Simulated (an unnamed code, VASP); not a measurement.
Ti: VASP beside the unnamed code

File POSCAR:

```
Ti
1.0
   -1.5999750000      1.5999750000      1.7230500000
    1.5999750000     -1.5999750000      1.7230500000
    1.5999750000      1.5999750000     -1.7230500000
Ti
1
Direct
    0.0000000000      0.0000000000      0.0000000000
```

The input INCAR.step1:

```
SYSTEM = Ti
ALGO = Normal
EDIFF = 1E-4
ENCUT = 520
GGA = PE
ISMEAR = 0
LASPH = .True.
LCHARG = .False.
LREAL = .False.
LWAVE = .True.
NBANDS = 12
NELM = 100
PREC = Accurate
SIGMA = 0.15
```

The input INCAR.step2:

```
SYSTEM = Ti
ALGO = Normal
EDIFF = 1E-7
ENCUT = 520
ISIF = 2
ISMEAR = 0
ISTART = 1
LASPH = .True.
LCHARG = .False.
LMIXTAU = .True.
LREAL = .False.
LWAVE = .False.
METAGGA = R2SCAN
NBANDS = 12
NELM = 100
PREC = Accurate
SIGMA = 0.15
```

Contents of KPOINTS:

```
k-points
0
Gamma
  20 20 20
  0 0 0
```

Input for the unnamed code:

```yaml
crystal:
  lattice:
    - [-1.599975, 1.599975, 1.72305]
    - [1.599975, -1.599975, 1.72305]
    - [1.599975, 1.599975, -1.72305]
  atoms:
    - { symbol: Ti, position: [0.0, 0.0, 0.0] }
basis:
  ecutwfc: 500
kpoints:
  mp_grid: { grid: [20, 20, 20] }
hamiltonian:
  xc: r2scan
scf:
  occupations: { method: gaussian, width: 0.15 }
output:
  forces: true
  stress: true
  eigenvalues: true
```

Change from the starting cell: strain -0.025 along x and y, +0.050 along z, atoms carried along.

Alike in both runs: task single point; functional r2SCAN; k mesh 20 × 20 × 20; occupations gaussian, width 0.15 eV; no spin polarisation.

|  | VASP | unnamed code |
| --- | --- | --- |
| version | VASP 6.6.1 | unnamed code |
| potentials or method | VASP PAW PBE potentials, release 64 (Ti_sv) | scalar-relativistic, plane waves, PAW |
| plane-wave cutoff (eV) | 520 | 500 |
| valence electrons in the cell | 12 | 12 |

VASP gave:

```
gap on the k mesh at the Fermi level (eV)                     : none
pressure (GPa)                                                : -2.1
traceless stress, the component that is largest in VASP (GPa) : 1.69
```

What did the unnamed code give for the same quantities?

gap on the k mesh at the Fermi level (eV): none; pressure (GPa): -2.5; traceless stress, the component that is largest in VASP (GPa): 1.67.

VASP's potentials were made for PBE, not for r2SCAN. A gap of «none» marks a metal or a gap that the smearing closes.

Time and hardware:

- unnamed code: 31 s of wall time on 1 thread of an Intel Xeon at 2.5 GHz (Skylake/Cascade Lake), started by `dft run input.yaml --threads 1 --pin off --max-ram 2560MiB --backend cpu --events-out ev --progress --plain --runs-dir out`.

Each time is that of a single run on a shared host, so it is rough. A time includes anything else that the run computed. The unnamed code was a development build.
